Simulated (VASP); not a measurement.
# Pd (Fm-3m) in VASP: further runs

The runs below take Pd through relaxation of cell and atoms, single point, with LDA.

Program: VASP 6.6.1. These are calculated values, not measurements. Logs are shortened: lines on timing, memory, paths and dates and some standing lists are left out, and cuts for length are marked.

**1. The cell of the first run**

It takes space group Fm-3m (No. 225, cubic). The conventional cell has a = 3.893 Å, b = 3.893 Å, c = 3.893 Å, α = 90.00°, β = 90.00°, γ = 90.00°. Within 3.6 Å of Pd (site symmetry m-3m) lie 12 Pd at 2.75 Å.

**2. Relaxation of cell and atoms, LDA**

INCAR

```
ALGO = Normal
EDIFF = 1E-7
EDIFFG = -0.002
ENCUT = 500
GGA_COMPAT = False
IBRION = 2
ISIF = 3
ISMEAR = 0
LASPH = True
LCHARG = False
LREAL = False
LWAVE = False
NELM = 120
NELMIN = 4
NSW = 100
PREC = Accurate
SIGMA = 0.1
```

KPOINTS

```
k-points
0
Gamma
  18 18 18
```

POSCAR

```
Pd
1.0
    0.0000000000      1.9465000000      1.9465000000
    1.9465000000      0.0000000000      1.9465000000
    1.9465000000      1.9465000000      0.0000000000
Pd
1
Direct
    0.0000000000      0.0000000000      0.0000000000
```

Potentials or basis: VASP PAW LDA potentials, release 64 (Pd).

On the command line:

```sh
$ cat potpaw_LDA.64/Pd/POTCAR > POTCAR
$ mpirun -np 1 vasp_std > vasp.out
```

OUTCAR:

```text
EDIFF = 1E-7
   EDIFFG = -0.002
   ENCUT = 500
   IBRION = 2
   ISIF = 3
   ISMEAR = 0
   LASPH = True
   LREAL = False
   NELM = 120
   NELMIN = 4
   NSW = 100
   PREC = Accurate

 ion  position               nearest neighbor table
   1  0.000  0.000  0.000-

  LATTYP: Found a face centered cubic cell.
 ALAT       =     3.8930000000

  Lattice vectors:

 A1 = (   0.0000000000,   1.9465000000,   1.9465000000)
 A2 = (   1.9465000000,   0.0000000000,   1.9465000000)
 A3 = (   1.9465000000,   1.9465000000,   0.0000000000)

Analysis of symmetry for initial positions (statically):
=====================================================================
 Subroutine PRICEL returns:
 Original cell was already a primitive cell.

 Routine SETGRP: Setting up the symmetry group for a
 face centered cubic supercell.

 Subroutine GETGRP returns: Found 48 space group operations
 (whereof 48 operations were pure point group operations)
 out of a pool of 48 trial point group operations.

The static configuration has the point symmetry O_h .

Analysis of symmetry for dynamics (positions and initial velocities):
=====================================================================
 Subroutine PRICEL returns:
 Original cell was already a primitive cell.

 Routine SETGRP: Setting up the symmetry group for a
 face centered cubic supercell.

 Subroutine GETGRP returns: Found 48 space group operations
 (whereof 48 operations were pure point group operations)
 out of a pool of 48 trial point group operations.

The dynamic configuration has the point symmetry O_h .

 Subroutine INISYM returns: Found 48 space group operations
 (whereof 48 operations are pure point group operations),
 and found     1 'primitive' translations

----------------------------------------------------------------------------------------

                                     Primitive cell

  volume of cell :      14.7500

  direct lattice vectors                    reciprocal lattice vectors
     0.000000000  1.946500000  1.946500000    -0.256871307  0.256871307  0.256871307
     1.946500000  0.000000000  1.946500000     0.256871307 -0.256871307  0.256871307
     1.946500000  1.946500000  0.000000000     0.256871307  0.256871307 -0.256871307

  length of vectors
     2.752766699  2.752766699  2.752766699     0.444914156  0.444914156  0.444914156

  position of ions in fractional coordinates (direct lattice)
     0.000000000  0.000000000  0.000000000

  ion indices of the primitive-cell ions
   primitive index   ion index
                 1           1

----------------------------------------------------------------------------------------

 KPOINTS: k-points

Automatic generation of k-mesh.
 Grid dimensions read from file:
 generate k-points for:   18   18   18

 Generating k-lattice:

  Cartesian coordinates                     Fractional coordinates (reciprocal lattice)
    -0.014270628  0.014270628  0.014270628     0.055555556  0.000000000  0.000000000
     0.014270628 -0.014270628  0.014270628     0.000000000  0.055555556  0.000000000
     0.014270628  0.014270628 -0.014270628     0.000000000  0.000000000  0.055555556

  Length of vectors
     0.024717453  0.024717453  0.024717453

  Shift w.r.t. Gamma in fractional coordinates (k-lattice)
     0.000000000  0.000000000  0.000000000

 Subroutine IBZKPT returns following result:
 ===========================================

 Found    195 irreducible k-points:

 Following reciprocal coordinates:
            Coordinates               Weight
  0.000000  0.000000  0.000000      1.000000
  0.055556  0.000000  0.000000      8.000000
  0.111111  0.000000  0.000000      8.000000
  0.166667  0.000000  0.000000      8.000000
  0.222222  0.000000  0.000000      8.000000
  0.277778  0.000000  0.000000      8.000000
[... 16 lines left out ...]
 -0.277778  0.055556  0.000000     24.000000
 -0.222222  0.055556  0.000000     24.000000
 [... further k-points ...]
   k-points           NKPTS =    195   k-points in BZ     NKDIM =    195   number of bands    NBANDS=      9
   number of dos      NEDOS =    301   number of ions     NIONS =      1
   total plane-waves  NPLWV =   8000
   dimension x,y,z NGX =    20 NGY =   20 NGZ =   20
   dimension x,y,z NGXF=    40 NGYF=   40 NGZF=   40
   ions per type =               1
   NGX,Y,Z   is equivalent  to a cutoff of  12.08, 12.08, 12.08 a.u.
   NGXF,Y,Z  is equivalent  to a cutoff of  24.16, 24.16, 24.16 a.u.
 SYSTEM =  unknown system
   PREC   = accura    normal or accurate (medium, high low for compatibility)
   ISTART =      0    job   : 0-new  1-cont  2-samecut
   ICHARG =      2    charge: 1-file 2-atom 10-const
   ISPIN  =      1    spin polarized calculation?
   LNONCOLLINEAR =      F non collinear calculations
   LSORBIT =      F    spin-orbit coupling
   LASPH  =      T    aspherical Exc in radial PAW
   ENCUT  =  500.0 eV  36.75 Ry    6.06 a.u.   5.02  5.02  5.02*2*pi/ulx,y,z
   NELM   =    120;   NELMIN=  4; NELMDL= -5     # of ELM steps
   EDIFF  = 0.1E-06   stopping-criterion for ELM
   LREAL  =      F    real-space projection
   EDIFFG = -.2E-02   stopping-criterion for IOM
   NSW    =    100    number of steps for IOM
   IBRION =      2    ionic relax: 0-MD 1-quasi-New 2-CG
   NFREE  =      1    steps in history (QN), initial steepest desc. (CG)
   ISIF   =      3    stress and relaxation
   ISYM   =      2    0-nonsym 1-usesym 2-fastsym
   POTIM  = 0.5000    time-step for ionic-motion
   TEBEG  =    0.0;   TEEND  =   0.0 temperature during run
   PSTRESS=    0.0 pullay stress
   NELECT =      10.0000    total number of electrons
   NUPDOWN=      -1.0000    fix difference up-down
   EMIN   =  10.00;   EMAX   =-10.00  energy-range for DOS
   EFERMI =   0.00;   METHOD = LEGACY
   ISMEAR =     0;   SIGMA  =   0.10  broadening in eV -4-tet -1-fermi 0-gaus
   EFERMI_NEDOS =   21; number of points for ismear=-14 and -15
   IALGO  =     38    algorithm
   IMIX   =      4    mixing-type and parameters
     AMIX     =   0.40;   BMIX     =  1.00
     AMIX_MAG =   1.60;   BMIX_MAG =  1.00
  volume/ion in A,a.u.               =      14.75        99.54
  Fermi-wavevector in a.u.,A,eV,Ry     =   1.438171  2.717748 28.141404  2.068335
  Thomas-Fermi vector in A             =   2.557167
   LORBIT       =      0    0 simple, 1 ext, 2 COOP (PROOUT), +10 PAW based schemes
   GGA     = CA    functional components
   LHFCALC =     F    Hartree Fock is set to
   AEXX    =    0.0000 exact exchange contribution
   IVDW    =     0    specifies the selected vdW correction
   LEPSILON=     F    determine dielectric tensor
   LRPA    =     F    only Hartree local field effects (RPA)
 conjugate gradient relaxation of ions
 non-spin polarized calculation
 Gauss-broadening in eV      SIGMA  =   0.10
  energy-cutoff  :      500.00
  volume of cell :       14.75
 maximum number of plane-waves:       388
   NGX =  9   NGY =  9   NGZ =  9

--------------------------------------- Ionic step        1  -------------------------------------------

 number of electron      10.0000000 magnetization

 number of electron       9.9999999 magnetization

 Free energy of the ion-electron system (eV)
  ---------------------------------------------------
  ext. energy  EPLUGINS =         0.00000000
  ---------------------------------------------------
  free energy    TOTEN  =        -6.48802910 eV

  energy without entropy =       -6.47629826  energy(sigma->0) =       -6.48216368

 E-fermi :   9.5927     XC(G=0): -13.5172

 val. band max:        9.5910483459   @ k =   0.5000   0.4444   0.0000
 cond. band min:       9.5936628767   @ k =   0.5000   0.1111   0.0000
 fundamental gap:      0.0026145308
 Fermi energy:         9.5926912897

 k-point     1 :       0.0000    0.0000    0.0000
  band No.  band energies     occupation
      1       2.3545      2.00000
      2       6.7201      2.00000
      3       6.7201      2.00000
      4       6.7201      2.00000
      5       8.3673      2.00000
      6       8.3673      2.00000
      7      26.7244      0.00000
      8      31.4428      0.00000
      9      31.4428      0.00000
[... 265 lines left out ...]
 k-point    24 :      -0.2222    0.0556    0.0000
  band No.  band energies     occupation
      1       4.0744      2.00000
      2       6.4902      2.00000
      3       7.0527      2.00000
      4       7.0871      2.00000
      5       8.2407      2.00000
      6       8.7702      2.00000
      7      24.4577      0.00000
      8      27.7945      0.00000
      9      31.6747      0.00000

 [... further k-points ...]
[... 5 lines left out ...]
  --------------------------------------------------------------------------------------
  -------------------------------------------------------------------------------------
  Total       -0.7576825     -0.7576825     -0.7576825      0.0000000      0.0000000     -0.0000000
  in kB      -82.3009014    -82.3009014    -82.3009014      0.0000000      0.0000000     -0.0000000
  external PRESSURE =     -82.3009014 kB  Pullay stress =       0.0000000 kB
[... 195 lines left out ...]
  energy  without entropy=       -6.4927122688  energy(sigma->0) =       -6.49824923

--------------------------------------- Ionic step        7  -------------------------------------------

 number of electron      10.0000005 magnetization

 Free energy of the ion-electron system (eV)
  ---------------------------------------------------
  ext. energy  EPLUGINS =         0.00000000
  ---------------------------------------------------
  free energy    TOTEN  =        -6.50379676 eV

  energy without entropy =       -6.49274026  energy(sigma->0) =       -6.49826851

 E-fermi :  10.3112     XC(G=0): -13.7671

 val. band max:       10.3093320192   @ k =  -0.4444   0.3889   0.1111
 cond. band min:      10.3148659276   @ k =   0.5000   0.1111   0.0000
 fundamental gap:      0.0055339083
 Fermi energy:        10.3112207436

 k-point     1 :       0.0000    0.0000    0.0000
  band No.  band energies     occupation
      1       2.7475      2.00000
      2       7.2425      2.00000
      3       7.2425      2.00000
      4       7.2425      2.00000
      5       9.0020      2.00000
      6       9.0020      2.00000
      7      27.4433      0.00000
      8      32.3986      0.00000
      9      32.3986      0.00000
[... 265 lines left out ...]
 k-point    24 :      -0.2222    0.0556    0.0000
  band No.  band energies     occupation
      1       4.5096      2.00000
      2       6.9971      2.00000
      3       7.5941      2.00000
      4       7.6312      2.00000
      5       8.8615      2.00000
      6       9.4292      2.00000
      7      25.5128      0.00000
      8      28.6454      0.00000
      9      32.8832      0.00000

 [... further k-points ...]
[... 5 lines left out ...]
  --------------------------------------------------------------------------------------
  -------------------------------------------------------------------------------------
  Total       -0.0001144     -0.0001144     -0.0001144      0.0000000     -0.0000000      0.0000000
  in kB       -0.0129392     -0.0129392     -0.0129392      0.0000000     -0.0000000      0.0000000
  external PRESSURE =      -0.0129392 kB  Pullay stress =       0.0000000 kB
[... 16 lines left out ...]
  FREE ENERGIE OF THE ION-ELECTRON SYSTEM (eV)
  ---------------------------------------------------
  free  energy   TOTEN  =        -6.5037967620 eV

  energy  without entropy=       -6.4927402573  energy(sigma->0) =       -6.49826851

 reached required accuracy - stopping structural energy minimisation
```

It took 75 s on 1 thread of Intel Xeon (Emerald Rapids), shared host; peak memory 0.15 GiB.

Results:

```yaml
Free_energy: -6.5038 eV
Relaxed_volume: 14.16 Å³/atom
Relaxed_cell: a = 2.716 Å, b = 2.716 Å, c = 2.716 Å, α = 60.00°, β = 60.00°, γ = 60.00°
Space_group_after_relaxing_to_0.1_Å: Fm-3m (No. 225)
Energy_gained_by_relaxing: 15.8 meV/atom
Ionic_steps: 7
Pressure_after_relaxing: 0.0 GPa
Band_gap_on_the_k_mesh: zero (bands 5 and 6 overlap by 1.70 eV)
```

Step by step:
| step | energy change (eV) | largest force (eV/Å) | pressure (GPa) | volume (Å³) |
| --- | --- | --- | --- | --- |
| 1 | 0.0000 | 0.0000 | -8.23 | 14.75 |
| 2 | 0.0389 | 0.0000 | 19.48 | 13.19 |
| 3 | -0.0158 | 0.0000 | -0.19 | 14.17 |
| 4 | -0.0158 | 0.0000 | -0.02 | 14.16 |
| 5 | -0.0158 | 0.0000 | 0.16 | 14.15 |
| 6 | -0.0158 | 0.0000 | -0.22 | 14.18 |
| 7 | -0.0158 | 0.0000 | 0.00 | 14.16 |

Final structure:
```
Pd
1.0
     0.00000    1.92029    1.92029
     1.92029    0.00000    1.92029
     1.92029    1.92029    0.00000
Pd
1
Direct
  0.00000 0.00000 0.00000
```

Levels at points of the mesh, in eV from the Fermi level:
```
           k point  band 1  band 2  band 3  band 4  band 5  band 6  band 7  band 8  band 9
(0.00, 0.00, 0.00)   -7.56   -3.07   -3.07   -3.07   -1.31   -1.31   17.13   22.09   22.09
(0.50, 0.00, 0.00)   -5.69   -3.11   -3.11   -0.02   -0.02    0.85    7.58   16.52   21.31
(0.50, 0.50, 0.00)   -5.79   -5.50   -0.04    0.32    0.32    3.24   11.15   13.28   13.28
```

LDA usually gives volumes a few per cent too small. Zero-point motion and thermal expansion aren't in these numbers.

**3. Single point, LDA**

This run uses another cell than the first one, of 14.14 Å³/atom.

INCAR

```
PREC     = Accurate       # precision mode
ENCUT    = 500            # plane-wave cutoff, eV
EDIFF    = 1E-6           # SCF threshold, eV
ISMEAR   = 0              # smearing method
SIGMA    = 0.1            # smearing width, eV
LREAL    = False          # projectors in reciprocal space
LASPH    = True           # aspherical terms in the spheres
NELM     = 120            # most SCF steps
ALGO     = Normal         # electronic algorithm
ISIF     = 2              # what is computed and relaxed
LWAVE    = False          # write WAVECAR
LCHARG   = True           # write CHGCAR
GGA      = CA             # functional
LELF     = True           # ELF
LVHAR    = True         
NBANDS   = 11             # bands
GGA_COMPAT= False
```

KPOINTS

```
Automatic mesh
0
Gamma
  18 18 18
```

POSCAR

```
Pd
1.0
    0.0000000000      1.9194748986      1.9194748986
    1.9194748986      0.0000000000      1.9194748986
    1.9194748986      1.9194748986      0.0000000000
Pd
1
Direct
    0.0000000000      0.0000000000      0.0000000000
```

Potentials or basis: VASP PAW LDA potentials, release 64 (Pd).

On the command line:

```sh
$ cat potpaw_LDA.64/Pd/POTCAR > POTCAR
$ mpirun -np 1 vasp_std > vasp.out
```

OUTCAR:

```text
PREC = Accurate
   ENCUT = 500
   EDIFF = 1E-6
   ISMEAR = 0
   LREAL = False
   LASPH = True
   NELM = 120
   ISIF = 2
   GGA = CA

 ion  position               nearest neighbor table
   1  0.000  0.000  0.000-

  LATTYP: Found a face centered cubic cell.
 ALAT       =     3.8389497972

  Lattice vectors:

 A1 = (   0.0000000000,   1.9194748986,   1.9194748986)
 A2 = (   1.9194748986,   0.0000000000,   1.9194748986)
 A3 = (   1.9194748986,   1.9194748986,   0.0000000000)

Analysis of symmetry for initial positions (statically):
=====================================================================
 Subroutine PRICEL returns:
 Original cell was already a primitive cell.

 Routine SETGRP: Setting up the symmetry group for a
 face centered cubic supercell.

 Subroutine GETGRP returns: Found 48 space group operations
 (whereof 48 operations were pure point group operations)
 out of a pool of 48 trial point group operations.

The static configuration has the point symmetry O_h .

Analysis of symmetry for dynamics (positions and initial velocities):
=====================================================================
 Subroutine PRICEL returns:
 Original cell was already a primitive cell.

 Routine SETGRP: Setting up the symmetry group for a
 face centered cubic supercell.

 Subroutine GETGRP returns: Found 48 space group operations
 (whereof 48 operations were pure point group operations)
 out of a pool of 48 trial point group operations.

The dynamic configuration has the point symmetry O_h .

 Subroutine INISYM returns: Found 48 space group operations
 (whereof 48 operations are pure point group operations),
 and found     1 'primitive' translations

----------------------------------------------------------------------------------------

                                     Primitive cell

  volume of cell :      14.1442

[... 105 lines left out ...]
     AMIX     =   0.40;   BMIX     =  1.00
     AMIX_MAG =   1.60;   BMIX_MAG =  1.00
  volume/ion in A,a.u.               =      14.14        95.45
  Fermi-wavevector in a.u.,A,eV,Ry     =   1.458419  2.756013 28.939412  2.126987
  Thomas-Fermi vector in A             =   2.575106
   LORBIT       =      0    0 simple, 1 ext, 2 COOP (PROOUT), +10 PAW based schemes
   GGA     = CA    functional components
   LHFCALC =     F    Hartree Fock is set to
   AEXX    =    0.0000 exact exchange contribution
   IVDW    =     0    specifies the selected vdW correction
   LEPSILON=     F    determine dielectric tensor
   LRPA    =     F    only Hartree local field effects (RPA)
 non-spin polarized calculation
 Gauss-broadening in eV      SIGMA  =   0.10
  energy-cutoff  :      500.00
  volume of cell :       14.14
 maximum number of plane-waves:       370
   NGX =  9   NGY =  9   NGZ =  9

 number of electron      10.0000005 magnetization

 Free energy of the ion-electron system (eV)
  ---------------------------------------------------
  ext. energy  EPLUGINS =         0.00000000
  ---------------------------------------------------
  free energy    TOTEN  =        -6.50353781 eV

  energy without entropy =       -6.49250230  energy(sigma->0) =       -6.49802006

 E-fermi :  10.3342     XC(G=0): -13.7749

 val. band max:       10.3323501554   @ k =  -0.4444   0.3889   0.1111
 cond. band min:      10.3379311212   @ k =   0.5000   0.1111   0.0000
 fundamental gap:      0.0055809658
 Fermi energy:        10.3341972387

 k-point     1 :       0.0000    0.0000    0.0000
  band No.  band energies     occupation
      1       2.7601      2.00000
      2       7.2592      2.00000
      3       7.2592      2.00000
      4       7.2592      2.00000
      5       9.0222      2.00000
      6       9.0222      2.00000
      7      27.4659      0.00000
      8      32.4287      0.00000
      9      32.4287      0.00000
     10      32.4287      0.00000
     11      35.9487      0.00000
[... 309 lines left out ...]
 k-point    24 :      -0.2222    0.0556    0.0000
  band No.  band energies     occupation
      1       4.5236      2.00000
      2       7.0133      2.00000
      3       7.6114      2.00000
      4       7.6486      2.00000
      5       8.8813      2.00000
      6       9.4502      2.00000
      7      25.5462      0.00000
      8      28.6723      0.00000
      9      32.9216      0.00000
     10      35.1865      0.00000
     11      35.6886      0.00000

 [... further k-points ...]
[... 5 lines left out ...]
  --------------------------------------------------------------------------------------
  -------------------------------------------------------------------------------------
  Total        0.0295623      0.0295623      0.0295623      0.0000000      0.0000000     -0.0000000
  in kB        3.3486677      3.3486677      3.3486677      0.0000000      0.0000000     -0.0000000
  external PRESSURE =       3.3486677 kB  Pullay stress =       0.0000000 kB

 VOLUME and BASIS-vectors are now :
 -----------------------------------------------------------------------------
  energy-cutoff  :      500.00
  volume of cell :       14.14
      direct lattice vectors                 reciprocal lattice vectors
     0.000000000  1.919474899  1.919474899    -0.260487908  0.260487908  0.260487908
     1.919474899  0.000000000  1.919474899     0.260487908 -0.260487908  0.260487908
     1.919474899  1.919474899  0.000000000     0.260487908  0.260487908 -0.260487908

 POSITION                                       TOTAL-FORCE (eV/Angst)
 -----------------------------------------------------------------------------------
      0.00000      0.00000      0.00000        -0.000000      0.000000     -0.000000
 -----------------------------------------------------------------------------------
    total drift:                                0.000000      0.000000      0.000000

  FREE ENERGIE OF THE ION-ELECTRON SYSTEM (eV)
  ---------------------------------------------------
  free  energy   TOTEN  =        -6.5035378115 eV

  energy  without entropy=       -6.4925023033  energy(sigma->0) =       -6.49802006
```

Run time: 15 s. Hardware: 1 thread of Intel Xeon 8481C, shared host; peak memory 0.14 GiB.

What came out:

| Property | Result |
| --- | --- |
| Free energy | -6.5035 eV |
| Pressure | 0.3 GPa |
| Band gap on the k mesh | zero (bands 5 and 6 overlap by 1.71 eV) |
